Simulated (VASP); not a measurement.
Wanted: the native input for a VASP 6.6.1 run.

```yaml
Task: relaxation of cell and atoms
Functional: PBE
Potentials_or_basis: VASP PAW PBE potentials, release 64 (Sr_sv, Be, Te)
Cutoff: 600 eV
k_mesh: 3 × 3 × 3
Occupations: gaussian, width 0.2 eV
Spin: no spin polarisation
Dipole_correction: no
Further_INCAR_settings: ALGO = Normal; EDIFF = 1e-07; IBRION = 2; EDIFFG = -0.08; NSW = 36; ISIF = 3
```

The structure of Sr2Be2Te3 lies in POSCAR:

```
Sr2Be2Te3
1.0
    5.8552781600      0.0000000000      0.0000000000
   -2.9276390800      5.0708196300      0.0000000000
    0.0000000000      0.0000000000      6.0906300500
Sr Be Te
2 2 3
Direct
    0.6666666700      0.3333333300      0.5000000000
    0.6666666700      0.3333333300      0.0000000000
    0.0000000000      0.0000000000      0.1648214400
    0.0000000000      0.0000000000      0.8351785600
    0.1552839700      0.8447160300      0.5000000000
    0.1552839700      0.3105679400      0.5000000000
    0.6894320600      0.8447160300      0.5000000000
```

The cell was generated, and may not be a known phase.

One way to write it, as run:

INCAR

```
PREC = Accurate
ENCUT = 600
EDIFF = 1E-7
ISMEAR = 0
SIGMA = 0.2
LREAL = False
LASPH = True
NELM = 60
ALGO = Normal
ISIF = 3
LWAVE = False
LCHARG = False
GGA = PE
IBRION = 2
NSW = 36
EDIFFG = -0.08
```

KPOINTS

```
regular mesh
0
Gamma
  3 3 3
```

Potentials or basis: VASP PAW PBE potentials, release 64 (Sr_sv, Be, Te).

Run with:

```bash
$ cat potpaw_PBE.64/Sr_sv/POTCAR potpaw_PBE.64/Be/POTCAR potpaw_PBE.64/Te/POTCAR > POTCAR
$ mpirun -np 1 vasp_std > vasp.out
```

It gave:

```
Relaxed volume                        : 36.02 Å³/atom
Relaxed cell                          : a = 6.735 Å, b = 6.735 Å, c = 6.419 Å, α = 90.00°, β = 90.00°, γ = 120.00°
Space group after relaxing (to 0.1 Å) : P-6m2 (No. 187)
Energy gained by relaxing             : 664.4 meV/atom
Ionic steps                           : 10
Pressure after relaxing               : 0.1 GPa
Largest force after relaxing          : 0.059 eV/Å
Band gap on the k mesh                : zero (bands 21 and 22 overlap by 1.08 eV)
```

Caveat: the k points lie up to 0.36 Å⁻¹ apart in the final cell, too coarse for converged energies and pressures of a metal; the volume moved by over 15 % at a fixed basis, so the end points are rough; spin-orbit coupling is left out, which moves the levels of the heavy elements; the relaxation stopped at a loose force limit of 0.08 eV/Å, so its end isn't a converged minimum.

Run time: 8.4 min on 1 thread of Intel(R) Xeon(R) Platinum 8259CL CPU @ 2.50GHz (Skylake/Cascade Lake) (shared host), peak memory 0.36 GiB.
